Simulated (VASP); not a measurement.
# P3C (Pm-3n) in VASP: relaxation of cell and atoms with PBE

Aim: the relaxation of cell and atoms of P3C with PBE.

All numbers are computed with VASP 6.6.1; they aren't measurements. Logs are shortened: lines on timing, memory, paths and dates and some standing lists are left out, and cuts for length are marked.

## 1. The cell of the first run

It takes space group Pm-3n (No. 223, cubic). The conventional cell has a = 4.906 Å, b = 4.906 Å, c = 4.906 Å, α = 90.00°, β = 90.00°, γ = 90.00°. Within 3.2 Å of P (site symmetry -4m2) lie 10 P at 2.45 to 3.00 Å and 4 C at 2.74 Å. C (site symmetry m-3) has 12 P at 2.74 Å within 3.6 Å.

The cell was generated, and may not be a known phase.

## 2. Relaxation of cell and atoms, PBE

INCAR

```
PREC = Accurate
ENCUT = 600
EDIFF = 1E-7
ISMEAR = 0
SIGMA = 0.2
LREAL = False
LASPH = True
NELM = 120
ALGO = Normal
ISIF = 3
LWAVE = False
LCHARG = False
GGA = PE
IBRION = 2
NSW = 36
EDIFFG = -0.08
GGA_COMPAT = False
NELMIN = 4
```

KPOINTS

```
regular mesh
0
Gamma
  3 3 3
```

POSCAR

```
P3C
1.0
    4.9055260200      0.0000000000      0.0000000000
    0.0000000000      4.9055260200      0.0000000000
    0.0000000000      0.0000000000      4.9055260200
P C
6 2
Direct
    0.2500000000      0.0000000000      0.5000000000
    0.7500000000      0.0000000000      0.5000000000
    0.0000000000      0.5000000000      0.2500000000
    0.0000000000      0.5000000000      0.7500000000
    0.5000000000      0.7500000000      0.0000000000
    0.5000000000      0.2500000000      0.0000000000
    0.0000000000      0.0000000000      0.0000000000
    0.5000000000      0.5000000000      0.5000000000
```

Potentials or basis: VASP PAW PBE potentials, release 64 (P, C).

Command:

```bash
cat potpaw_PBE.64/P/POTCAR potpaw_PBE.64/C/POTCAR > POTCAR
mpirun -np 1 vasp_std > vasp.out
```

OUTCAR:

```text
PREC = Accurate
   ENCUT = 600
   EDIFF = 1E-7
   ISMEAR = 0
   LREAL = False
   LASPH = True
   NELM = 120
   ISIF = 3
   GGA = PE
   IBRION = 2
   NSW = 36
   EDIFFG = -0.08
   NELMIN = 4

 ion  position               nearest neighbor table
   1  0.250  0.000  0.500-   2 2.45   2 2.45
   2  0.750  0.000  0.500-   1 2.45   1 2.45
   3  0.000  0.500  0.250-   4 2.45   4 2.45
   4  0.000  0.500  0.750-   3 2.45   3 2.45
   5  0.500  0.750  0.000-   6 2.45   6 2.45
   6  0.500  0.250  0.000-   5 2.45   5 2.45
   7  0.000  0.000  0.000-
   8  0.500  0.500  0.500-

  LATTYP: Found a simple cubic cell.
 ALAT       =     4.9055260200

  Lattice vectors:

 A1 = (   4.9055260200,   0.0000000000,   0.0000000000)
 A2 = (   0.0000000000,   4.9055260200,   0.0000000000)
 A3 = (   0.0000000000,   0.0000000000,   4.9055260200)

Analysis of symmetry for initial positions (statically):
=====================================================================
 Subroutine PRICEL returns:
 Original cell was already a primitive cell.

 Routine SETGRP: Setting up the symmetry group for a
 simple cubic supercell.

 Subroutine GETGRP returns: Found 48 space group operations
 (whereof 24 operations were pure point group operations)
 out of a pool of 48 trial point group operations.

The static configuration has the point symmetry T_h .
 The point group associated with its full space group is O_h .

Analysis of symmetry for dynamics (positions and initial velocities):
=====================================================================
 Subroutine PRICEL returns:
 Original cell was already a primitive cell.

 Routine SETGRP: Setting up the symmetry group for a
 simple cubic supercell.

 Subroutine GETGRP returns: Found 48 space group operations
 (whereof 24 operations were pure point group operations)
 out of a pool of 48 trial point group operations.

The dynamic configuration has the point symmetry T_h .
 The point group associated with its full space group is O_h .

 Subroutine INISYM returns: Found 48 space group operations
 (whereof 24 operations are pure point group operations),
 and found     1 'primitive' translations

----------------------------------------------------------------------------------------

                                     Primitive cell
[... 68 lines left out ...]
   dimension x,y,z NGXF=    80 NGYF=   80 NGZF=   80
   ions per type =               6   2
   NGX,Y,Z   is equivalent  to a cutoff of  13.56, 13.56, 13.56 a.u.
   NGXF,Y,Z  is equivalent  to a cutoff of  27.11, 27.11, 27.11 a.u.
 SYSTEM =  unknown system
   PREC   = accura    normal or accurate (medium, high low for compatibility)
   ISTART =      0    job   : 0-new  1-cont  2-samecut
   ICHARG =      2    charge: 1-file 2-atom 10-const
   ISPIN  =      1    spin polarized calculation?
   LNONCOLLINEAR =      F non collinear calculations
   LSORBIT =      F    spin-orbit coupling
   LASPH  =      T    aspherical Exc in radial PAW
   ENCUT  =  600.0 eV  44.10 Ry    6.64 a.u.   9.80  9.80  9.80*2*pi/ulx,y,z
   NELM   =    120;   NELMIN=  4; NELMDL= -5     # of ELM steps
   EDIFF  = 0.1E-06   stopping-criterion for ELM
   LREAL  =      F    real-space projection
   EDIFFG = -.8E-01   stopping-criterion for IOM
   NSW    =     36    number of steps for IOM
   IBRION =      2    ionic relax: 0-MD 1-quasi-New 2-CG
   NFREE  =      1    steps in history (QN), initial steepest desc. (CG)
   ISIF   =      3    stress and relaxation
   ISYM   =      2    0-nonsym 1-usesym 2-fastsym
   POTIM  = 0.5000    time-step for ionic-motion
   TEBEG  =    0.0;   TEEND  =   0.0 temperature during run
   PSTRESS=    0.0 pullay stress
   NELECT =      38.0000    total number of electrons
   NUPDOWN=      -1.0000    fix difference up-down
   EMIN   =  10.00;   EMAX   =-10.00  energy-range for DOS
   EFERMI =   0.00;   METHOD = LEGACY
   ISMEAR =     0;   SIGMA  =   0.20  broadening in eV -4-tet -1-fermi 0-gaus
   EFERMI_NEDOS =   21; number of points for ismear=-14 and -15
   IALGO  =     38    algorithm
   IMIX   =      4    mixing-type and parameters
     AMIX     =   0.40;   BMIX     =  1.00
     AMIX_MAG =   1.60;   BMIX_MAG =  1.00
  volume/ion in A,a.u.               =      14.76        99.58
  Fermi-wavevector in a.u.,A,eV,Ry     =   1.121977  2.120228 17.127441  1.258831
  Thomas-Fermi vector in A             =   2.258634
   LORBIT       =      0    0 simple, 1 ext, 2 COOP (PROOUT), +10 PAW based schemes
   GGA     = PE    functional components
   LHFCALC =     F    Hartree Fock is set to
   AEXX    =    0.0000 exact exchange contribution
   IVDW    =     0    specifies the selected vdW correction
   LEPSILON=     F    determine dielectric tensor
   LRPA    =     F    only Hartree local field effects (RPA)
 conjugate gradient relaxation of ions
 non-spin polarized calculation
 Gauss-broadening in eV      SIGMA  =   0.20
  energy-cutoff  :      600.00
  volume of cell :      118.05
 maximum number of plane-waves:      3944
 NGX is ok and might be reduce to    40

--------------------------------------- Ionic step        1  -------------------------------------------

 number of electron      38.0000003 magnetization

 Free energy of the ion-electron system (eV)
  ---------------------------------------------------
  ext. energy  EPLUGINS =         0.00000000
  ---------------------------------------------------
  free energy    TOTEN  =       -35.78032000 eV

  energy without entropy =      -35.71547116  energy(sigma->0) =      -35.74789558

------------------------ aborting loop because EDIFF is reached ----------------------------------------

  FORCE on cell =-STRESS in cart. coord.  units (eV):
  Direction    XX          YY          ZZ          XY          YZ          ZX
  --------------------------------------------------------------------------------------
  -------------------------------------------------------------------------------------
  Total       -8.2218590     -8.2218590     -8.2218590     -0.0000000      0.0000000      0.0000000
  in kB     -111.5896352   -111.5896352   -111.5896352     -0.0000000      0.0000000      0.0000000
  external PRESSURE =    -111.5896352 kB  Pullay stress =       0.0000000 kB
[... 71 lines left out ...]
--------------------------------------- Ionic step        3  -------------------------------------------

 number of electron      37.9999993 magnetization

 Free energy of the ion-electron system (eV)
  ---------------------------------------------------
  ext. energy  EPLUGINS =         0.00000000
  ---------------------------------------------------
  free energy    TOTEN  =       -36.36905089 eV

  energy without entropy =      -36.30959684  energy(sigma->0) =      -36.33932387

 E-fermi :   9.2527     XC(G=0): -11.6000

 val. band max:        9.0931038197   @ k =   0.3333   0.3333   0.0000
 cond. band min:       9.5385359667   @ k =   0.3333   0.0000   0.0000
 fundamental gap:      0.4454321470
 Fermi energy:         9.2526521200

 k-point     1 :       0.0000    0.0000    0.0000
  band No.  band energies     occupation
      1      -7.3596      2.00000
      2      -2.4922      2.00000
      3      -2.4922      2.00000
      4      -1.4031      2.00000
      5      -0.0989      2.00000
      6      -0.0989      2.00000
[... 132 lines left out ...]
  FREE ENERGIE OF THE ION-ELECTRON SYSTEM (eV)
  ---------------------------------------------------
  free  energy   TOTEN  =       -36.3690508936 eV

  energy  without entropy=      -36.3095968423  energy(sigma->0) =      -36.33932387

 reached required accuracy - stopping structural energy minimisation
```

It took 42 s on 1 thread of Intel Xeon 8481C, shared host; peak memory 0.24 GiB.

What came out:

```
Free energy                           : -36.3691 eV
Relaxed volume                        : 12.86 Å³/atom
Relaxed cell                          : a = 4.685 Å, b = 4.685 Å, c = 4.685 Å, α = 90.00°, β = 90.00°, γ = 90.00°
Space group after relaxing (to 0.1 Å) : Pm-3n (No. 223)
Energy gained by relaxing             : 73.6 meV/atom
Ionic steps                           : 3
Pressure after relaxing               : 0.0 GPa
Band gap on the k mesh                : zero (bands 19 and 20 overlap by 2.61 eV)
```

Step by step:
```
step  energy change (eV)  largest force (eV/Å)  pressure (GPa)  volume (Å³)
   1              0.0000                0.0000          -11.16       118.05
   2             -0.5808                0.0000            1.65       101.35
   3             -0.5887                0.0000            0.04       102.86
```

Final structure:
```
P C
1.0
     4.68543    0.00000    0.00000
     0.00000    4.68543    0.00000
     0.00000    0.00000    4.68543
P C
6 2
Direct
  0.25000 0.00000 0.50000
  0.75000 0.00000 0.50000
  0.00000 0.50000 0.25000
  0.00000 0.50000 0.75000
  0.50000 0.75000 0.00000
  0.50000 0.25000 0.00000
  0.00000 0.00000 0.00000
  0.50000 0.50000 0.50000
```

Caveat: the k points lie up to 0.45 Å⁻¹ apart in the final cell, too coarse for converged energies and pressures of a metal.

The gap in the log of VASP goes by the Fermi energy; the results here count the filled bands.